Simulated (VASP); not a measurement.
# InSb (Imm2) in VASP: notebook

The runs below take InSb through single point, with PBEsol.

All numbers are computed with VASP 6.6.1; they aren't measurements. Logs are shortened: lines on timing, memory, paths and dates and some standing lists are left out, and cuts for length are marked.

## (1) The cell of the first run

It takes space group Imm2 (No. 44, orthorhombic). Conventional cell: a = 4.581 Å, b = 4.644 Å, c = 6.479 Å, α = 90.00°, β = 90.00°, γ = 90.00°. In (site symmetry mm2) has 4 Sb at 2.81 to 2.83 Å within 3.7 Å. Within 3.7 Å of Sb (site symmetry mm2) lie 4 In at 2.81 to 2.83 Å.

## (2) Single point, PBEsol

File INCAR:

```
PREC = Accurate
ENCUT = 500
EDIFF = 1E-6
ISMEAR = 0
SIGMA = 0.1
LREAL = False
LASPH = True
NELM = 120
ALGO = Normal
ISIF = 2
LWAVE = False
LCHARG = False
GGA = PS
NBANDS = 26
GGA_COMPAT = False
```

File KPOINTS:

```
regular mesh
0
Gamma
  4 4 4
```

File POSCAR:

```
InSb
1.0
    4.5812738695      0.0000000000      0.0000000000
    0.0000000000      6.4788996392      0.0000000000
    0.0000000000      0.0000000000      4.6437956174
In Sb
2 2
Direct
    0.0000000000      0.0000000000      0.0000000000
    0.5000000000      0.5000000000      0.5000000000
    0.0000000000      0.2500000000      0.5000000000
    0.5000000000      0.7500000000      0.0000000000
```

Potentials or basis: VASP PAW PBE potentials, release 64 (In_d, Sb).

Started as:

```sh
$ cat potpaw_PBE.64/In_d/POTCAR potpaw_PBE.64/Sb/POTCAR > POTCAR
$ mpirun -np 1 vasp_std > vasp.out
```

OUTCAR:

```text
PREC = Accurate
   ENCUT = 500
   EDIFF = 1E-6
   ISMEAR = 0
   LREAL = False
   LASPH = True
   NELM = 120
   ISIF = 2
   GGA = PS

 ion  position               nearest neighbor table
   1  0.000  0.000  0.000-   4 2.81   4 2.81   3 2.83   3 2.83
   2  0.500  0.500  0.500-   3 2.81   3 2.81   4 2.83   4 2.83
   3  0.000  0.250  0.500-   2 2.81   2 2.81   1 2.83   1 2.83
   4  0.500  0.750  0.000-   1 2.81   1 2.81   2 2.83   2 2.83

  LATTYP: Found a simple orthorhombic cell.
 ALAT       =     4.5812738695
 B/A-ratio  =     1.0136472409
 C/A-ratio  =     1.4142135624

  Lattice vectors:

 A1 = (  -4.5812738695,   0.0000000000,   0.0000000000)
 A2 = (   0.0000000000,   0.0000000000,   4.6437956174)
 A3 = (   0.0000000000,   6.4788996392,   0.0000000000)

Analysis of symmetry for initial positions (statically):
=====================================================================
 Subroutine PRICEL returns following result:

  LATTYP: Found a body centered orthorhombic cell.
 ALAT       =     4.5812738695
 B/A-ratio  =     1.0136472409
 C/A-ratio  =     1.4142135624

  Lattice vectors:

 A1 = (   2.2906369348,   3.2394498196,   2.3218978087)
 A2 = (  -2.2906369348,   3.2394498196,  -2.3218978087)
 A3 = (  -2.2906369348,  -3.2394498196,   2.3218978087)

   2 primitive cells build up your supercell.

 Routine SETGRP: Setting up the symmetry group for a
 simple orthorhombic supercell.

 Subroutine GETGRP returns: Found  4 space group operations
 (whereof  4 operations were pure point group operations)
 out of a pool of  8 trial point group operations.

The static configuration has the point symmetry C_2v.

Analysis of symmetry for dynamics (positions and initial velocities):
=====================================================================
 Subroutine PRICEL returns following result:

  LATTYP: Found a body centered orthorhombic cell.
 ALAT       =     4.5812738695
 B/A-ratio  =     1.0136472409
 C/A-ratio  =     1.4142135624

  Lattice vectors:

 A1 = (   2.2906369348,   3.2394498196,   2.3218978087)
 A2 = (  -2.2906369348,   3.2394498196,  -2.3218978087)
 A3 = (  -2.2906369348,  -3.2394498196,   2.3218978087)

   2 primitive cells build up your supercell.

 Routine SETGRP: Setting up the symmetry group for a
 simple orthorhombic supercell.

 Subroutine GETGRP returns: Found  4 space group operations
 (whereof  4 operations were pure point group operations)
 out of a pool of  8 trial point group operations.

The dynamic configuration has the point symmetry C_2v.

 Subroutine INISYM returns: Found  4 space group operations
 (whereof  4 operations are pure point group operations),
 and found     2 'primitive' translations

----------------------------------------------------------------------------------------

                                     Primitive cell

  volume of cell :      68.9177

  direct lattice vectors                    reciprocal lattice vectors
     2.290636935  3.239449820  2.321897809     0.000000000  0.154347197  0.215341088
    -2.290636935  3.239449820 -2.321897809    -0.218279900  0.154347197  0.000000000
    -2.290636935 -3.239449820  2.321897809    -0.218279900  0.000000000  0.215341088

  length of vectors
     4.596984026  4.596984026  4.596984026     0.264943091  0.267337187  0.306623382

  position of ions in fractional coordinates (direct lattice)
     0.000000000  0.000000000  0.000000000
     0.750000000  0.250000000  0.500000000

  ion indices of the primitive-cell ions
   primitive index   ion index
                 1           1
                 2           3

----------------------------------------------------------------------------------------

 KPOINTS: regular mesh

Automatic generation of k-mesh.
 Grid dimensions read from file:
 generate k-points for:    4    4    4

 Generating k-lattice:

  Cartesian coordinates                     Fractional coordinates (reciprocal lattice)
     0.054569975  0.000000000  0.000000000     0.250000000  0.000000000  0.000000000
     0.000000000  0.038586799  0.000000000     0.000000000  0.250000000  0.000000000
     0.000000000  0.000000000  0.053835272     0.000000000  0.000000000  0.250000000

  Length of vectors
     0.054569975  0.038586799  0.053835272

  Shift w.r.t. Gamma in fractional coordinates (k-lattice)
     0.000000000  0.000000000  0.000000000

 Subroutine IBZKPT returns following result:
 ===========================================

 Found     27 irreducible k-points:

 Following reciprocal coordinates:
            Coordinates               Weight
  0.000000  0.000000  0.000000      1.000000
  0.250000  0.000000  0.000000      2.000000
  0.500000  0.000000  0.000000      1.000000
  0.000000  0.250000  0.000000      2.000000
  0.250000  0.250000  0.000000      4.000000
  0.500000  0.250000  0.000000      2.000000
[... 16 lines left out ...]
  0.250000  0.250000  0.500000      4.000000
  0.500000  0.250000  0.500000      2.000000
 [... further k-points ...]
   k-points           NKPTS =     27   k-points in BZ     NKDIM =     27   number of bands    NBANDS=     26
   number of dos      NEDOS =    301   number of ions     NIONS =      4
   total plane-waves  NPLWV =  62208
   dimension x,y,z NGX =    36 NGY =   48 NGZ =   36
   dimension x,y,z NGXF=    72 NGYF=   96 NGZF=   72
   ions per type =               2   2
   NGX,Y,Z   is equivalent  to a cutoff of  13.06, 12.32, 12.89 a.u.
   NGXF,Y,Z  is equivalent  to a cutoff of  26.13, 24.63, 25.78 a.u.
 SYSTEM =  unknown system
   PREC   = accura    normal or accurate (medium, high low for compatibility)
   ISTART =      0    job   : 0-new  1-cont  2-samecut
   ICHARG =      2    charge: 1-file 2-atom 10-const
   ISPIN  =      1    spin polarized calculation?
   LNONCOLLINEAR =      F non collinear calculations
   LSORBIT =      F    spin-orbit coupling
   LASPH  =      T    aspherical Exc in radial PAW
   ENCUT  =  500.0 eV  36.75 Ry    6.06 a.u.   8.35 11.81  8.47*2*pi/ulx,y,z
   NELM   =    120;   NELMIN=  2; NELMDL= -5     # of ELM steps
   EDIFF  = 0.1E-05   stopping-criterion for ELM
   LREAL  =      F    real-space projection
   EDIFFG = 0.1E-04   stopping-criterion for IOM
   NSW    =      0    number of steps for IOM
   IBRION =     -1    ionic relax: 0-MD 1-quasi-New 2-CG
   NFREE  =      0    steps in history (QN), initial steepest desc. (CG)
   ISIF   =      2    stress and relaxation
   ISYM   =      2    0-nonsym 1-usesym 2-fastsym
   POTIM  = 0.5000    time-step for ionic-motion
   TEBEG  =    0.0;   TEEND  =   0.0 temperature during run
   PSTRESS=    0.0 pullay stress
   NELECT =      36.0000    total number of electrons
   NUPDOWN=      -1.0000    fix difference up-down
   EMIN   =  10.00;   EMAX   =-10.00  energy-range for DOS
   EFERMI =   0.00;   METHOD = LEGACY
   ISMEAR =     0;   SIGMA  =   0.10  broadening in eV -4-tet -1-fermi 0-gaus
   EFERMI_NEDOS =   21; number of points for ismear=-14 and -15
   IALGO  =     38    algorithm
   IMIX   =      4    mixing-type and parameters
     AMIX     =   0.40;   BMIX     =  1.00
     AMIX_MAG =   1.60;   BMIX_MAG =  1.00
  volume/ion in A,a.u.               =      34.46       232.54
  Fermi-wavevector in a.u.,A,eV,Ry     =   1.046459  1.977520 14.899413  1.095076
  Thomas-Fermi vector in A             =   2.181298
   LORBIT       =      0    0 simple, 1 ext, 2 COOP (PROOUT), +10 PAW based schemes
   GGA     = PS    functional components
   LHFCALC =     F    Hartree Fock is set to
   AEXX    =    0.0000 exact exchange contribution
   IVDW    =     0    specifies the selected vdW correction
   LEPSILON=     F    determine dielectric tensor
   LRPA    =     F    only Hartree local field effects (RPA)
 non-spin polarized calculation
 Gauss-broadening in eV      SIGMA  =   0.10
  energy-cutoff  :      500.00
  volume of cell :      137.84
 maximum number of plane-waves:      3531
 NGX is ok and might be reduce to    36
   NGX = 17   NGY = 23   NGZ = 17

 number of electron      35.9999985 magnetization

 Free energy of the ion-electron system (eV)
  ---------------------------------------------------
  ext. energy  EPLUGINS =         0.00000000
  ---------------------------------------------------
  free energy    TOTEN  =       -15.29099829 eV

  energy without entropy =      -15.28865524  energy(sigma->0) =      -15.28982677

 E-fermi :   4.8664     XC(G=0):  -8.8039

 val. band max:        4.8534276310   @ k =   0.0000   0.0000   0.0000
 cond. band min:       5.2384545990   @ k =   0.5000   0.5000   0.0000
 fundamental gap:      0.3850269679
 Fermi energy:         4.8663980780

 k-point     1 :       0.0000    0.0000    0.0000
  band No.  band energies     occupation
      1      -9.7639      2.00000
      2      -9.6924      2.00000
      3      -9.6870      2.00000
      4      -9.6847      2.00000
      5      -9.6504      2.00000
      6      -9.6435      2.00000
[... 18 lines left out ...]
     25      10.3851      0.00000
     26      12.8840      0.00000

 k-point     2 :       0.2500    0.0000    0.0000
  band No.  band energies     occupation
      1      -9.7542      2.00000
      2      -9.7108      2.00000
      3      -9.6803      2.00000
      4      -9.6743      2.00000
      5      -9.6585      2.00000
      6      -9.6494      2.00000
[... 18 lines left out ...]
     25      10.9512      0.00000
     26      11.1698      0.00000

 k-point     3 :       0.5000    0.0000    0.0000
  band No.  band energies     occupation
      1      -9.7380      2.00000
      2      -9.7380      2.00000
      3      -9.6648      2.00000
      4      -9.6648      2.00000
      5      -9.6645      2.00000
      6      -9.6645      2.00000
[... 572 lines left out ...]
 k-point    23 :       0.2500    0.2500    0.5000
  band No.  band energies     occupation
      1      -9.7473      2.00000
      2      -9.7473      2.00000
      3      -9.6614      2.00000
      4      -9.6614      2.00000
      5      -9.6557      2.00000
      6      -9.6557      2.00000
[... 18 lines left out ...]
     25      10.4069      0.00000
     26      10.4069      0.00000

 k-point    24 :       0.5000    0.2500    0.5000
  band No.  band energies     occupation
      1      -9.7618      2.00000
      2      -9.7618      2.00000
      3      -9.6532      2.00000
      4      -9.6532      2.00000
      5      -9.6442      2.00000
      6      -9.6442      2.00000
[... 18 lines left out ...]
     25      11.4097      0.00000
     26      11.4097      0.00000

 [... further k-points ...]

------------------------ aborting loop because EDIFF is reached ----------------------------------------

  FORCE on cell =-STRESS in cart. coord.  units (eV):
  Direction    XX          YY          ZZ          XY          YZ          ZX
  --------------------------------------------------------------------------------------
  -------------------------------------------------------------------------------------
  Total        1.0635048      0.1044858     -0.0234375      0.0000000      0.0000000      0.0000000
  in kB       12.3620201      1.2145277     -0.2724339      0.0000000      0.0000000      0.0000000
  external PRESSURE =       4.4347046 kB  Pullay stress =       0.0000000 kB

 VOLUME and BASIS-vectors are now :
 -----------------------------------------------------------------------------
  energy-cutoff  :      500.00
  volume of cell :      137.84
      direct lattice vectors                 reciprocal lattice vectors
     4.581273870  0.000000000  0.000000000     0.218279900  0.000000000  0.000000000
     0.000000000  6.478899639  0.000000000     0.000000000  0.154347197  0.000000000
     0.000000000  0.000000000  4.643795617     0.000000000  0.000000000  0.215341088

 POSITION                                       TOTAL-FORCE (eV/Angst)
 -----------------------------------------------------------------------------------
      0.00000      0.00000      0.00000         0.000000      0.105285      0.000000
      2.29064      3.23945      2.32190        -0.000000      0.105285     -0.000000
      0.00000      1.61972      2.32190         0.000000     -0.105285      0.000000
      2.29064      4.85917      0.00000         0.000000     -0.105285      0.000000
 -----------------------------------------------------------------------------------
    total drift:                                0.000000     -0.000360      0.000000

  FREE ENERGIE OF THE ION-ELECTRON SYSTEM (eV)
  ---------------------------------------------------
  free  energy   TOTEN  =       -15.2909982928 eV

  energy  without entropy=      -15.2886552390  energy(sigma->0) =      -15.28982677
```

Wall time 2.6 min (1 thread of Oxide Virtual Turin-like, shared host); peak memory 0.25 GiB.

What came out:

```yaml
Free_energy: -15.2910 eV
Pressure: 0.4 GPa
Largest_force: 0.105 eV/Å
Band_gap_on_the_k_mesh: 0.01 eV
```

Forces in eV/Å, atoms in the order of the input:
```
In   0.000  0.105  0.000
In   0.000  0.105  0.000
Sb   0.000 -0.105  0.000
Sb   0.000 -0.105  0.000
```

Stress tensor (GPa, compression positive):
```
 1.24  0.00  0.00
 0.00  0.12  0.00
 0.00  0.00 -0.03
```

Caveat: the smearing spreads over this small gap; semilocal functionals underestimate gaps, and a narrow one can read as zero; the PAW data sets were made with another functional, which shifts forces and pressure a little; spin-orbit coupling is left out, which moves the levels of the heavy elements. A k mesh can miss the band edges.

## (3) Single point, PBEsol

This run uses another cell than the first one, of 34.36 Å³/atom.

File INCAR:

```
PREC = Accurate
ENCUT = 500
EDIFF = 1E-6
ISMEAR = 0
SIGMA = 0.1
LREAL = F
LASPH = T
NELM = 120
ALGO = Normal
ISIF = 2
LWAVE = F
LCHARG = F
GGA = PS
NBANDS = 26
GGA_COMPAT = F
```

File KPOINTS:

```
regular mesh
0
Gamma
  10 8 10
```

File POSCAR:

```
InSb
1.0
    4.5812738695      0.0000000000      0.0000000000
    0.0000000000      6.4788996392      0.0000000000
    0.0000000000      0.0000000000      4.6305858047
In Sb
2 2
Direct
    0.0000000000      0.0009329603      0.0000000000
    0.5000000000      0.5009329603      0.5000000000
    0.0000000000      0.2490670397      0.5000000000
    0.5000000000      0.7490670397      0.0000000000
```

Potentials or basis: VASP PAW PBE potentials, release 64 (In_d, Sb).

Started as:

```sh
$ cat potpaw_PBE.64/In_d/POTCAR potpaw_PBE.64/Sb/POTCAR > POTCAR
$ mpirun -np 1 vasp_std > vasp.out
```

Run time: 14 min. Hardware: 1 thread of Oxide Virtual Turin-like, shared host; peak memory 0.59 GiB.

The run converged. Its results:

| Property | Result |
| --- | --- |
| Free energy | -15.3985 eV |
| Pressure | 0.4 GPa |
| Band gap on the k mesh | 0.01 eV |

Stress tensor (GPa, compression positive):
```
0.61 0.00 0.00
0.00 0.45 0.00
0.00 0.00 0.02
```

Levels at points of the mesh, in eV from the valence-band top:
| k point | band 15 | band 16 | band 17 | band 18 | band 19 | band 20 | band 21 | band 22 |
| --- | --- | --- | --- | --- | --- | --- | --- | --- |
| (0.00, 0.00, 0.00) | -2.23 | -0.34 | -0.06 | 0.00 | 0.01 | 1.16 | 1.31 | 2.88 |
| (0.50, 0.00, 0.00) | -2.73 | -2.73 | -1.12 | -1.12 | 1.87 | 1.87 | 4.34 | 4.34 |
| (0.00, 0.50, 0.00) | -1.50 | -1.50 | -1.40 | -1.40 | 1.47 | 1.47 | 2.43 | 2.43 |
| (0.50, 0.50, 0.00) | -1.07 | -1.07 | -1.00 | -1.00 | 0.39 | 0.39 | 3.72 | 3.72 |
| (0.00, 0.00, 0.50) | -2.75 | -2.75 | -1.05 | -1.05 | 1.99 | 1.99 | 4.39 | 4.39 |
| (0.50, 0.00, 0.50) | -2.25 | -2.25 | -2.25 | -2.25 | 1.27 | 1.27 | 1.27 | 1.27 |
| (0.00, 0.50, 0.50) | -0.99 | -0.99 | -0.99 | -0.99 | 0.48 | 0.48 | 3.77 | 3.77 |
| (0.50, 0.50, 0.50) | -2.86 | -2.86 | -2.74 | -2.74 | 3.45 | 3.45 | 3.92 | 3.92 |

Caveat: the smearing spreads over this small gap; semilocal functionals underestimate gaps, and a narrow one can read as zero; the PAW data sets were made with another functional, which shifts forces and pressure a little; spin-orbit coupling is left out, which moves the levels of the heavy elements. A k mesh can miss the band edges.

(Part 1 of 2 ends here.)

The gap in the log of VASP goes by the Fermi energy; the results here count the filled bands.